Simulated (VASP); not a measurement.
# Si (Pm-3m) in VASP: settings compared, part 3 of 3

VASP 6.6.1. Earlier steps stand in the parts before.

## 6. Electric field gradients, r2SCAN

This run uses another cell than the first one, of 16.24 Å³/atom.

Input file POSCAR:

```
Si
1.0
    2.5323493578      0.0000000000      0.0000000000
    0.0000000000      2.5323493578      0.0000000000
    0.0000000000      0.0000000000      2.5323493578
Si
1
Direct
    0.0000000000      0.0000000000      0.0000000000
```

Input file INCAR.step1:

```
SYSTEM = Si
PREC     = Accurate       ! precision mode
ENCUT    = 440            ! plane-wave cutoff, eV
ISMEAR   = -1             ! smearing method
SIGMA    = 0.03           ! smearing width, eV
LREAL    = .FALSE.        ! projectors in reciprocal space
LASPH    = .TRUE.         ! aspherical terms in the spheres
NELM     = 120            ! most SCF steps
NBANDS   = 8              ! bands
GGA      = PE             ! functional
ALGO     = Normal         ! electronic algorithm
EDIFF    = 1E-5           ! SCF threshold, eV
LWAVE    = .TRUE.         ! write WAVECAR
LCHARG   = .FALSE.        ! write CHGCAR
GGA_COMPAT= .FALSE.
```

Input file INCAR.step2:

```
SYSTEM = Si
PREC     = Accurate       ! precision mode
ENCUT    = 440            ! plane-wave cutoff, eV
EDIFF    = 1E-8           ! SCF threshold, eV
ISMEAR   = -1             ! smearing method
SIGMA    = 0.03           ! smearing width, eV
LREAL    = .FALSE.        ! projectors in reciprocal space
LASPH    = .TRUE.         ! aspherical terms in the spheres
NELM     = 120            ! most SCF steps
ALGO     = Normal         ! electronic algorithm
ISIF     = 2              ! what is computed and relaxed
LWAVE    = .FALSE.        ! write WAVECAR
LCHARG   = .FALSE.        ! write CHGCAR
METAGGA  = R2SCAN         ! meta-GGA
LMIXTAU  = .TRUE.       
LEFG     = .TRUE.       
NBANDS   = 8              ! bands
ISTART   = 1            
GGA_COMPAT= .FALSE.
```

Input file KPOINTS:

```
Automatic mesh
0
G
  14 14 14
  0 0 0
```

Potentials or basis: VASP PAW PBE potentials, release 64 (Si).

Run with:

```bash
$ cat potpaw_PBE.64/Si/POTCAR > POTCAR
$ cp INCAR.step1 INCAR
$ mpirun -np 1 vasp_std > vasp.out
$ cp INCAR.step2 INCAR
$ mpirun -np 1 vasp_std > vasp.out
```

OUTCAR:

```text
SYSTEM = Si
   PREC = Accurate
   ENCUT = 440
   EDIFF = 1E-8
   ISMEAR = -1
   LREAL = .FALSE.
   LASPH = .TRUE.
   NELM = 120
   ISIF = 2
   METAGGA = R2SCAN
   ISTART = 1

 ion  position               nearest neighbor table
   1  0.000  0.000  0.000-

  LATTYP: Found a simple cubic cell.
 ALAT       =     2.5323493578

  Lattice vectors:

 A1 = (   2.5323493578,   0.0000000000,   0.0000000000)
 A2 = (   0.0000000000,   2.5323493578,   0.0000000000)
 A3 = (   0.0000000000,   0.0000000000,   2.5323493578)

Analysis of symmetry for initial positions (statically):
=====================================================================
 Subroutine PRICEL returns:
 Original cell was already a primitive cell.

 Routine SETGRP: Setting up the symmetry group for a
 simple cubic supercell.

 Subroutine GETGRP returns: Found 48 space group operations
 (whereof 48 operations were pure point group operations)
 out of a pool of 48 trial point group operations.

The static configuration has the point symmetry O_h .

Analysis of symmetry for dynamics (positions and initial velocities):
=====================================================================
 Subroutine PRICEL returns:
 Original cell was already a primitive cell.

 Routine SETGRP: Setting up the symmetry group for a
 simple cubic supercell.

 Subroutine GETGRP returns: Found 48 space group operations
 (whereof 48 operations were pure point group operations)
 out of a pool of 48 trial point group operations.

The dynamic configuration has the point symmetry O_h .

 Subroutine INISYM returns: Found 48 space group operations
 (whereof 48 operations are pure point group operations),
[... 146 lines left out ...]
 fundamental gap:      0.1128428304
 Fermi energy:         8.2616355529

 k-point     1 :       0.0000    0.0000    0.0000
  band No.  band energies     occupation
      1      -5.6690      2.00000
      2      16.0571      0.00000
      3      16.0571      0.00000
      4      16.3887      0.00000
      5      16.3887      0.00000
      6      16.3887      0.00000
      7      25.4257      0.00000
      8      34.4318      0.00000
[... 243 lines left out ...]
 k-point    24 :       0.3571    0.2143    0.0000
  band No.  band energies     occupation
      1      -1.6955      2.00000
      2       5.1036      2.00000
      3      11.3923      0.00000
      4      18.5499      0.00000
      5      19.6119      0.00000
      6      23.1285      0.00000
      7      26.4972      0.00000
      8      29.3514      0.00000

 [... further k-points ...]
[... 5 lines left out ...]
  --------------------------------------------------------------------------------------
  -------------------------------------------------------------------------------------
  Total       -0.0808198     -0.0808198     -0.0808198     -0.0000000      0.0000000      0.0000000
  in kB       -7.9736603     -7.9736603     -7.9736603     -0.0000000      0.0000000      0.0000000
  external PRESSURE =      -7.9736603 kB  Pullay stress =       0.0000000 kB

 VOLUME and BASIS-vectors are now :
 -----------------------------------------------------------------------------
  energy-cutoff  :      440.00
  volume of cell :       16.24
      direct lattice vectors                 reciprocal lattice vectors
     2.532349358  0.000000000  0.000000000     0.394890222  0.000000000  0.000000000
     0.000000000  2.532349358  0.000000000     0.000000000  0.394890222  0.000000000
     0.000000000  0.000000000  2.532349358     0.000000000  0.000000000  0.394890222

 POSITION                                       TOTAL-FORCE (eV/Angst)
 -----------------------------------------------------------------------------------
      0.00000      0.00000      0.00000         0.000000      0.000000      0.000000
 -----------------------------------------------------------------------------------
    total drift:                                0.000000      0.000000      0.000000

  FREE ENERGIE OF THE ION-ELECTRON SYSTEM (eV)
  ---------------------------------------------------
  free  energy   TOTEN  =        -8.3001239277 eV

  energy  without entropy=       -8.2996756847  energy(sigma->0) =       -8.29989981

 Electric field gradients (V/A^2)
---------------------------------------------------------------------
 ion       V_xx      V_yy      V_zz      V_xy      V_xz      V_yz
---------------------------------------------------------------------
   1      -0.000    -0.000    -0.000    -0.000    -0.000     0.000
---------------------------------------------------------------------

 Electric field gradients after diagonalization (V/A^2)
 (convention: |V_zz| > |V_xx| > |V_yy|)
----------------------------------------------------------------------
 ion       V_xx      V_yy      V_zz     asymmetry (V_yy - V_xx)/ V_zz
----------------------------------------------------------------------
   1      -0.000    -0.000    -0.000      -0.082
----------------------------------------------------------------------

           NMR quadrupolar parameters

 Cq : quadrupolar parameter    Cq=e*Q*V_zz/h
 eta: asymmetry parameters     (V_yy - V_xx)/ V_zz
 Q  : nuclear electric quadrupole moment in mb (millibarn)
----------------------------------------------------------------------
 ion       Cq(MHz)       eta       Q (mb)
----------------------------------------------------------------------
   1      -0.000      -0.082       1.000
----------------------------------------------------------------------
```

OUTCAR.step1:

```text
SYSTEM = Si
   PREC = Accurate
   ENCUT = 440
   ISMEAR = -1
   LREAL = .FALSE.
   LASPH = .TRUE.
[... 481 lines left out ...]
 -----------------------------------------------------------------------------------
      0.00000      0.00000      0.00000         0.000000      0.000000      0.000000
 -----------------------------------------------------------------------------------
    total drift:                               -0.000000      0.000000     -0.000000

  FREE ENERGIE OF THE ION-ELECTRON SYSTEM (eV)
  ---------------------------------------------------
  free  energy   TOTEN  =        -5.0795452694 eV

  energy  without entropy=       -5.0790888294  energy(sigma->0) =       -5.07931705
```

It took 32 s on 1 thread of Intel Xeon 6975P-C (Granite Rapids), shared host; peak memory 0.11 GiB.

What came out:

```
Free energy                             : -8.3001 eV
Pressure                                : -0.8 GPa
Band gap on the k mesh                  : zero (bands 2 and 3 overlap by 10.92 eV)
Largest electric field gradient by atom : under 0.05 V/Å² on every atom
```

Levels at points of the mesh, in eV from the Fermi level:
```tsv
k point	band 1	band 2	band 3	band 4	band 5
(0.00, 0.00, 0.00)	-13.93	7.80	7.80	8.13	8.13
(0.50, 0.00, 0.00)	-9.08	-6.90	10.55	11.74	11.74
(0.50, 0.50, 0.00)	-3.59	-3.13	-3.13	1.74	15.29
(0.50, 0.50, 0.50)	0.50	0.50	0.50	4.07	5.39
```

Caveat: the PAW data sets were made with another functional, which shifts forces and pressure a little.

## 7. The runs side by side

| level | potentials or basis | cell | cutoff (eV) | gap on the mesh (eV) | pressure (GPa) |
| --- | --- | --- | --- | --- | --- |
| PBEsol | VASP PAW PBE potentials, release 64 (Si) | a = 2.498 Å, 1 atom | 400 | none | 2.3 |
| LDA | VASP PAW LDA potentials, release 64 (Si) | a = 2.532 Å, 1 atom | 400 | none | -3.6 |
| PBEsol | VASP PAW PBE potentials, release 64 (Si) | a = 2.532 Å, 1 atom | 400 | none | -2.2 |
| r2SCAN | VASP PAW PBE potentials, release 64 (Si) | a = 2.498 Å, 1 atom | 440 | none | 3.8 |
| r2SCAN | VASP PAW PBE potentials, release 64 (Si) | a = 2.532 Å, 1 atom | 440 | none | -0.8 |

Alike in all rows: task electric field gradients; no spin polarisation; k mesh 14 × 14 × 14; smearing fermi-dirac 0.03 eV.

Caveats: the PAW data sets were made with another functional, which shifts forces and pressure a little (at least some runs); the cell stands under tension (at least some runs); the cell stands under pressure (at least some runs).

Total energies depend on the potentials used, so only differences within one code and one set of settings carry meaning.

The gap in the log of VASP goes by the Fermi energy; the results here count the filled bands.